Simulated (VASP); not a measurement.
Input of a VASP 6.6.1 run:

INCAR

```
PREC = Accurate
ENCUT = 600
EDIFF = 1E-6
ISMEAR = 0
SIGMA = 0.2
LREAL = False
LASPH = True
NELM = 120
ALGO = Normal
ISIF = 2
LWAVE = False
LCHARG = False
GGA = PE
NBANDS = 28
GGA_COMPAT = False
```

File KPOINTS:

```
regular mesh
0
Gamma
  5 5 5
```

POSCAR

```
Hf3Cu
1.0
    4.2789225598      0.0000000000      0.0000000000
    0.0000000000      4.2789225598      0.0000000000
    0.0000000000      0.0000000000      4.2789225598
Hf Cu
3 1
Direct
    0.5000000000      0.5000000000      0.0000000000
    0.5000000000      0.0000000000      0.5000000000
    0.0000000000      0.5000000000      0.5000000000
    0.0000000000      0.0000000000      0.0000000000
```

Potentials or basis: VASP PAW PBE potentials, release 64 (Hf_pv, Cu).

Launch:

```console
$ cat potpaw_PBE.64/Hf_pv/POTCAR potpaw_PBE.64/Cu/POTCAR > POTCAR
$ mpirun -np 1 vasp_std > vasp.out
```

Question: What does it give for the band gap on the k mesh?

Answer: Zero (an odd number of electrons rules out a gap without spin polarisation).

Question: Predict the pressure.

Answer: -0.3 GPa.

Caveat: spin-orbit coupling is left out, which moves the levels of the heavy elements.

Timing: the PBE single point behind this (4 atoms in its input) took 55 s (wall time) on one MPI rank of Intel Xeon 8481C. The host was shared with other jobs.
